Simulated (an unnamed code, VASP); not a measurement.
SiN: VASP beside the unnamed code

```
Si N
1.0
     2.61330    0.00000    0.00000
     0.00000    2.61330    0.00000
     0.00000    0.00000    2.61330
Si N
1 1
Direct
  0.50000 0.50000 0.50000
  0.00000 0.00000 0.00000
```

Alike in both runs: task single point; functional PBE; k mesh 22 × 22 × 22; no spin polarisation.

```csv
,VASP,unnamed code
version,VASP 6.6.1,unnamed code
potentials or method,"VASP PAW PBE potentials, release 64 (Si, N)","scalar-relativistic, plane waves, PAW"
plane-wave cutoff (eV),600,420
occupations,tetrahedron,tetrahedron-uncorrected
valence electrons in the cell,9,9
```

```tsv
	VASP	unnamed code	unnamed code less VASP
gap on the k mesh at the Fermi level (eV)	none	none	-
pressure (GPa)	0.3	0.5	+0.13
```

A gap of «none» marks a metal or a gap that the smearing closes. The unnamed code's warnings: band table not solved further.

Time and hardware:

|  | VASP | unnamed code |
| --- | --- | --- |
| wall time | not given | 2 s |
| run on | 1 core | 1 thread |
| processor | Intel Xeon 8259CL | Intel Xeon 6975P-C (Granite Rapids) |
| launch command | `mpirun -np 1 vasp_std > vasp.out` | `dft run input.yaml --threads 1 --pin off --max-ram 2560MiB --backend cpu --events-out ev --progress --plain --runs-dir out` |

Each time is that of a single run on a host shared with other jobs, which can slow it. A time includes anything else that the run computed. The unnamed code was a development build. These times show the scale of the cost.
